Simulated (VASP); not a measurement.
# HPt3 in VASP: relaxation of the atoms with PBEsol

Aim: the relaxation of the atoms of HPt3 with PBEsol.

Program: VASP 6.6.1. These are calculated values, not measurements. Logs are shortened: lines on timing, memory, paths and dates and some standing lists are left out, and cuts for length are marked.

## 1. The cell of the first run

The cell holds a slab with vacuum, 4 atoms: a = 2.770 Å, b = 2.770 Å, c = 19.298 Å, α = 90.00°, β = 90.00°, γ = 90.00°.

## 2. Relaxation of the atoms, PBEsol

Input file INCAR:

```
PREC = Accurate
ENCUT = 520
EDIFF = 1E-7
ISMEAR = 0
SIGMA = 0.1
LREAL = F
LASPH = T
NELM = 80
ALGO = Normal
ISIF = 2
LWAVE = F
LCHARG = F
LDIPOL = T
IDIPOL = 3
DIPOL = 0.5 0.5 0.352
GGA = PS
IBRION = 2
NSW = 36
EDIFFG = -0.025
```

Input file KPOINTS:

```
Automatic mesh
0
Gamma
  10 10 1
```

Input file POSCAR:

```
HPt3
1.0
    2.7704032196      0.0000000000      0.0000000000
    0.0000000000      2.7704032196      0.0000000000
    0.0000000000      0.0000000000     19.2978325186
Pt H
3 1
Selective dynamics
Direct
    0.5000000000      0.5000000000      0.2072771642  F F F
    0.0000000000      0.0000000000      0.3057065440  F F F
    0.5000000000      0.5000000000      0.4040781529  F F F
    0.5000000000      0.5000000000      0.4911345618  F F T
```

Potentials or basis: VASP PAW PBE potentials, release 64 (Pt, H).

Started as:

```bash
$ cat potpaw_PBE.64/Pt/POTCAR potpaw_PBE.64/H/POTCAR > POTCAR
$ mpirun -np 1 vasp_std > vasp.out
```

OUTCAR:

```text
PREC = Accurate
   ENCUT = 520
   EDIFF = 1E-7
   ISMEAR = 0
   LREAL = F
   LASPH = T
   NELM = 80
   ISIF = 2
   GGA = PS
   IBRION = 2
   NSW = 36
   EDIFFG = -0.025

 ion  position               nearest neighbor table
   1  0.500  0.500  0.207-   2 2.73   2 2.73   2 2.73   2 2.73
   2  0.000  0.000  0.306-   3 2.73   3 2.73   3 2.73   3 2.73   1 2.73   1 2.73   1 2.73   1 2.73

   3  0.500  0.500  0.404-   4 1.68   2 2.73   2 2.73   2 2.73   2 2.73
   4  0.500  0.500  0.491-   3 1.68

  LATTYP: Found a simple tetragonal cell.
 ALAT       =     2.7704032196
 C/A-ratio  =     6.9657125656

  Lattice vectors:

 A1 = (   2.7704032196,   0.0000000000,   0.0000000000)
 A2 = (   0.0000000000,   2.7704032196,   0.0000000000)
 A3 = (   0.0000000000,   0.0000000000,  19.2978325186)

Analysis of symmetry for initial positions (statically):
=====================================================================
 Subroutine PRICEL returns:
 Original cell was already a primitive cell.

 Routine SETGRP: Setting up the symmetry group for a
 simple tetragonal supercell.

 Subroutine GETGRP returns: Found  8 space group operations
 (whereof  8 operations were pure point group operations)
 out of a pool of 16 trial point group operations.

The static configuration has the point symmetry C_4v.

Analysis of symmetry for dynamics (positions and initial velocities):
=====================================================================
 Subroutine PRICEL returns:
 Original cell was already a primitive cell.

 Routine SETGRP: Setting up the symmetry group for a
 simple tetragonal supercell.

 Subroutine GETGRP returns: Found  8 space group operations
 (whereof  8 operations were pure point group operations)
 out of a pool of 16 trial point group operations.

The dynamic configuration has the point symmetry C_4v.

Analysis of constrained symmetry for selective dynamics:
=====================================================================
 Subroutine PRICEL returns:
 Original cell was already a primitive cell.

 Routine SETGRP: Setting up the symmetry group for a
 simple tetragonal supercell.

 Subroutine GETGRP returns: Found  8 space group operations
 (whereof  8 operations were pure point group operations)
 out of a pool of 16 trial point group operations.

The constrained configuration has the point symmetry C_4v.

 Subroutine INISYM returns: Found  8 space group operations
 (whereof  8 operations are pure point group operations),
 and found     1 'primitive' translations

----------------------------------------------------------------------------------------

                                     Primitive cell

  volume of cell :     148.1135

  direct lattice vectors                    reciprocal lattice vectors
     2.770403220  0.000000000  0.000000000     0.360958287  0.000000000  0.000000000
     0.000000000  2.770403220  0.000000000     0.000000000  0.360958287  0.000000000
     0.000000000  0.000000000 19.297832519     0.000000000  0.000000000  0.051819291

  length of vectors
     2.770403220  2.770403220 19.297832519     0.360958287  0.360958287  0.051819291

  position of ions in fractional coordinates (direct lattice)
     0.500000000  0.500000000  0.207277164
     0.000000000  0.000000000  0.305706544
     0.500000000  0.500000000  0.404078153
     0.500000000  0.500000000  0.491134562

  ion indices of the primitive-cell ions
   primitive index   ion index
                 1           1
                 2           2
                 3           3
                 4           4

----------------------------------------------------------------------------------------

 KPOINTS: Automatic mesh

Automatic generation of k-mesh.
 Grid dimensions read from file:
 generate k-points for:   10   10    1

 Generating k-lattice:

  Cartesian coordinates                     Fractional coordinates (reciprocal lattice)
     0.036095829  0.000000000  0.000000000     0.100000000  0.000000000  0.000000000
     0.000000000  0.036095829  0.000000000     0.000000000  0.100000000  0.000000000
     0.000000000  0.000000000  0.051819291     0.000000000  0.000000000  1.000000000

  Length of vectors
     0.036095829  0.036095829  0.051819291

  Shift w.r.t. Gamma in fractional coordinates (k-lattice)
     0.000000000  0.000000000  0.000000000

 Subroutine IBZKPT returns following result:
 ===========================================

 Found     21 irreducible k-points:

 Following reciprocal coordinates:
            Coordinates               Weight
  0.000000  0.000000  0.000000      1.000000
  0.100000  0.000000  0.000000      4.000000
  0.200000  0.000000  0.000000      4.000000
  0.300000  0.000000  0.000000      4.000000
  0.400000  0.000000  0.000000      4.000000
  0.500000  0.000000  0.000000      2.000000
[... 13 lines left out ...]
  0.500000  0.400000  0.000000      4.000000
  0.500000  0.500000  0.000000      1.000000
   k-points           NKPTS =     21   k-points in BZ     NKDIM =     21   number of bands    NBANDS=     19
   number of dos      NEDOS =    301   number of ions     NIONS =      4
   total plane-waves  NPLWV =  82944
   dimension x,y,z NGX =    24 NGY =   24 NGZ =  144
   dimension x,y,z NGXF=    48 NGYF=   48 NGZF=  288
   ions per type =               3   1
   NGX,Y,Z   is equivalent  to a cutoff of  14.40, 14.40, 12.41 a.u.
   NGXF,Y,Z  is equivalent  to a cutoff of  28.80, 28.80, 24.81 a.u.
 SYSTEM =  unknown system
   PREC   = accura    normal or accurate (medium, high low for compatibility)
   ISTART =      0    job   : 0-new  1-cont  2-samecut
   ICHARG =      2    charge: 1-file 2-atom 10-const
   ISPIN  =      1    spin polarized calculation?
   LNONCOLLINEAR =      F non collinear calculations
   LSORBIT =      F    spin-orbit coupling
   LASPH  =      T    aspherical Exc in radial PAW
   ENCUT  =  520.0 eV  38.22 Ry    6.18 a.u.   5.15  5.15 35.88*2*pi/ulx,y,z
   NELM   =     80;   NELMIN=  2; NELMDL= -5     # of ELM steps
   EDIFF  = 0.1E-06   stopping-criterion for ELM
   LREAL  =      F    real-space projection
   EDIFFG = -.3E-01   stopping-criterion for IOM
   NSW    =     36    number of steps for IOM
   IBRION =      2    ionic relax: 0-MD 1-quasi-New 2-CG
   NFREE  =      1    steps in history (QN), initial steepest desc. (CG)
   ISIF   =      2    stress and relaxation
   ISYM   =      2    0-nonsym 1-usesym 2-fastsym
   POTIM  = 0.5000    time-step for ionic-motion
   TEBEG  =    0.0;   TEEND  =   0.0 temperature during run
   PSTRESS=    0.0 pullay stress
   NELECT =      31.0000    total number of electrons
   NUPDOWN=      -1.0000    fix difference up-down
   EMIN   =  10.00;   EMAX   =-10.00  energy-range for DOS
   EFERMI =   0.00;   METHOD = LEGACY
   ISMEAR =     0;   SIGMA  =   0.10  broadening in eV -4-tet -1-fermi 0-gaus
   EFERMI_NEDOS =   21; number of points for ismear=-14 and -15
   IALGO  =     38    algorithm
   IMIX   =      4    mixing-type and parameters
     AMIX     =   0.40;   BMIX     =  1.00
     AMIX_MAG =   1.60;   BMIX_MAG =  1.00
  volume/ion in A,a.u.               =      37.03       249.88
  Fermi-wavevector in a.u.,A,eV,Ry     =   0.971995  1.836804 12.854426  0.944774
  Thomas-Fermi vector in A             =   2.102257
   LORBIT       =      0    0 simple, 1 ext, 2 COOP (PROOUT), +10 PAW based schemes
   GGA     = PS    functional components
   LHFCALC =     F    Hartree Fock is set to
   AEXX    =    0.0000 exact exchange contribution
   IVDW    =     0    specifies the selected vdW correction
   LEPSILON=     F    determine dielectric tensor
   LRPA    =     F    only Hartree local field effects (RPA)
 conjugate gradient relaxation of ions
 non-spin polarized calculation
 Gauss-broadening in eV      SIGMA  =   0.10
  energy-cutoff  :      520.00
  volume of cell :      148.11
 maximum number of plane-waves:      4015
 NGX is ok and might be reduce to    24

 dipolmoment           0.000000      0.000000      0.000478 electrons x Angstroem

--------------------------------------- Ionic step        1  -------------------------------------------

 number of electron      30.9999999 magnetization

 Free energy of the ion-electron system (eV)
  ---------------------------------------------------
  ext. energy  EPLUGINS =         0.00000000
  ---------------------------------------------------
  free energy    TOTEN  =       -22.41169032 eV

  energy without entropy =      -22.38044075  energy(sigma->0) =      -22.39606554

------------------------ aborting loop because EDIFF is reached ----------------------------------------

  FORCE on cell =-STRESS in cart. coord.  units (eV):
  Direction    XX          YY          ZZ          XY          YZ          ZX
  --------------------------------------------------------------------------------------
  -------------------------------------------------------------------------------------
  Total       -2.8775289     -2.8775289     -1.3097796      0.0000000      0.0000000     -0.0000000
  in kB      -31.1268930    -31.1268930    -14.1681876      0.0000000      0.0000000     -0.0000000
  external PRESSURE =     -25.4739912 kB  Pullay stress =       0.0000000 kB
[... 61 lines left out ...]
  energy  without entropy=      -22.4724795678  energy(sigma->0) =      -22.48747564

--------------------------------------- Ionic step        3  -------------------------------------------

 number of electron      30.9999998 magnetization

 dipolmoment           0.000000      0.000000     -0.025152 electrons x Angstroem

 Free energy of the ion-electron system (eV)
  ---------------------------------------------------
  ext. energy  EPLUGINS =         0.00000000
  ---------------------------------------------------
  free energy    TOTEN  =       -22.51563291 eV

  energy without entropy =      -22.48617763  energy(sigma->0) =      -22.50090527

 E-fermi :  -0.2379     XC(G=0):  -5.2942

 val. band max:       -0.2624519391   @ k =   0.1000   0.1000   0.0000
 cond. band min:      -0.2280834997   @ k =   0.4000   0.3000   0.0000
 fundamental gap:      0.0343684394
 Fermi energy:        -0.2379431992

 k-point     1 :       0.0000    0.0000    0.0000
  band No.  band energies     occupation
      1      -9.8151      2.00000
      2      -7.1877      2.00000
      3      -7.0594      2.00000
      4      -6.6504      2.00000
      5      -5.7882      2.00000
      6      -5.2582      2.00000
[... 11 lines left out ...]
     18      -0.1913      0.50942
     19       0.9650      0.00000
[... 425 lines left out ...]
      5      -5.3301      2.00000
      6      -4.3452      2.00000
[... 11 lines left out ...]
     18       3.1419      0.00000
     19       7.0694      0.00000

------------------------ aborting loop because EDIFF is reached ----------------------------------------

 vacuum level on the upper side and lower side of the slab       (xc-potential included)        -0.297         0.279

  FORCE on cell =-STRESS in cart. coord.  units (eV):
  Direction    XX          YY          ZZ          XY          YZ          ZX
  --------------------------------------------------------------------------------------
  -------------------------------------------------------------------------------------
  Total       -2.7682451     -2.7682451      1.5961822      0.0000000      0.0000000      0.0000000
  in kB      -29.9447449    -29.9447449     17.2662702      0.0000000      0.0000000      0.0000000
  external PRESSURE =     -14.2077399 kB  Pullay stress =       0.0000000 kB

 VOLUME and BASIS-vectors are now :
 -----------------------------------------------------------------------------
  energy-cutoff  :      520.00
  volume of cell :      148.11
      direct lattice vectors                 reciprocal lattice vectors
     2.770403220  0.000000000  0.000000000     0.360958287  0.000000000  0.000000000
     0.000000000  2.770403220  0.000000000     0.000000000  0.360958287  0.000000000
     0.000000000  0.000000000 19.297832519     0.000000000  0.000000000  0.051819291
[... 10 lines left out ...]
  FREE ENERGIE OF THE ION-ELECTRON SYSTEM (eV)
  ---------------------------------------------------
  free  energy   TOTEN  =       -22.5156329132 eV

  energy  without entropy=      -22.4861776259  energy(sigma->0) =      -22.50090527

 reached required accuracy - stopping structural energy minimisation

 vacuum level on the upper side and lower side of the slab         4.842         5.434
```

Run time: 2.9 min. Hardware: 1 thread of Intel Xeon 8481C, shared host; peak memory 0.31 GiB.

Results:

| Quantity | Value |
| --- | --- |
| Free energy | -22.5156 eV |
| Energy gained by relaxing | 26.0 meV/atom |
| Ionic steps | 3 |
| Band gap on the k mesh | zero (an odd number of electrons rules out a gap without spin polarisation) |

Step by step:
| step | energy change (eV) | largest force on free atoms (eV/Å) | pressure (GPa) |
| --- | --- | --- | --- |
| 1 | 0.0000 | 1.6140 | -2.55 |
| 2 | -0.0908 | 0.6510 | -1.86 |
| 3 | -0.1039 | 0.0159 | -1.42 |

Final structure:
```
Pt H
1.0
     2.77040    0.00000    0.00000
     0.00000    2.77040    0.00000
     0.00000    0.00000   19.29783
Pt H
3 1
Direct
  0.50000 0.50000 0.20728
  0.00000 0.00000 0.30571
  0.50000 0.50000 0.40408
  0.50000 0.50000 0.48503
```

Caveat: the PAW data sets were made with another functional, which shifts forces and pressure a little; spin-orbit coupling is left out, which moves the levels of the heavy elements.

The gap in the log of VASP goes by the Fermi energy; the results here count the filled bands.